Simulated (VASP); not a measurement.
A run of VASP 6.6.1 is set up as follows.

File INCAR:

```
SYSTEM = Ge4S
PREC = Accurate
ENCUT = 500
EDIFF = 1E-6
ISMEAR = 0
SIGMA = 0.2
LREAL = .False.
LASPH = .True.
NELM = 120
ALGO = Normal
ISIF = 2
LWAVE = .False.
LCHARG = .True.
GGA = PE
LELF = .True.
LVHAR = .True.
NBANDS = 39
GGA_COMPAT = .False.
```

The input KPOINTS:

```
regular mesh
0
Gamma
  4 4 2
  0 0 0
```

The input POSCAR:

```
Ge4S
1.0
    3.4900888937      0.0000000000      0.0000000000
    0.0000000000      3.4900888937      0.0000000000
    0.0000000000      0.0000000000     10.5155470676
Ge S
4 1
Direct
    0.0000000000      0.0000000000      0.0000000000
    0.0000000000      0.0000000000      0.5000000000
    0.0000000000      0.0000000000      0.2736931739
    0.0000000000      0.0000000000      0.7263068261
    0.5000000000      0.5000000000      0.0000000000
```

Potentials or basis: VASP PAW PBE potentials, release 64 (Ge_d, S).

The run is started by

```sh
$ cat potpaw_PBE.64/Ge_d/POTCAR potpaw_PBE.64/S/POTCAR > POTCAR
$ mpirun -np 1 vasp_std > vasp.out
```

Q: Estimate the pressure.

A: 0.0 GPa.

Q: Predict the band gap on the k mesh.

A: Zero (bands 31 and 32 overlap by 2.84 eV).

Q: What does it give for the largest force?

A: 0.063 eV/Å.

Forces on the atoms (eV/Å):
```
Ge   0.000  0.000  0.000
Ge   0.000  0.000  0.000
Ge   0.000  0.000  0.063
Ge   0.000  0.000 -0.063
S    0.000  0.000  0.000
```

Caveat: the k points lie up to 0.45 Å⁻¹ apart, too coarse for converged energies and pressures of a metal.

Timing: the PBE single point behind this (5 atoms in its input) took 79 s (wall time) on one MPI rank of Intel Xeon (Emerald Rapids). The host was shared, so the time is rough.
